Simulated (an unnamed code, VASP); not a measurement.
Au in VASP and in the unnamed code

```
Au
1.0
     0.00000    2.04785    2.11022
     2.04785    0.00000    2.11022
     2.04785    2.04785    0.00000
Au
1
Direct
  0.00000 0.00000 0.00000
```

Change from the starting cell: strain -0.015 along x and y, +0.015 along z, atoms carried along.

Alike in both runs: task single point; functional PBE; k mesh 24 × 24 × 24; occupations gaussian, width 0.15 eV; no spin polarisation.

|  | VASP | unnamed code |
| --- | --- | --- |
| version | VASP 6.6.1 | unnamed code |
| potentials or method | VASP PAW PBE potentials, release 64 (Au) | scalar-relativistic, plane waves, PAW |
| plane-wave cutoff (eV) | 520 | 420 |
| valence electrons in the cell | 11 | 19 |

|  | VASP | unnamed code | unnamed code less VASP |
| --- | --- | --- | --- |
| gap on the k mesh at the Fermi level (eV) | none | none | - |
| pressure (GPa) | 2.1 | 2.2 | +0.17 |
| traceless stress, the component that is largest in VASP (GPa) | -0.66 | -0.66 | +0.006 |

A gap of «none» marks a metal or a gap that the smearing closes. VASP's potentials hold 11 valence electrons a cell and the unnamed code's 19, so a difference there can come from the potentials and not from the codes.

Spin-orbit coupling is off throughout.

Run times:

- unnamed code: 9.3 s of wall time on 2 threads of an Intel Xeon Platinum 8259CL (Skylake/Cascade Lake), started by `dft run input.yaml --threads 2 --pin off --max-ram 5120MiB --backend cpu --events-out ev --progress --plain --runs-dir out`.

Each time is that of a single run on a shared host, so it is rough. A run may also have computed things that aren't shown. The unnamed code was a development build.
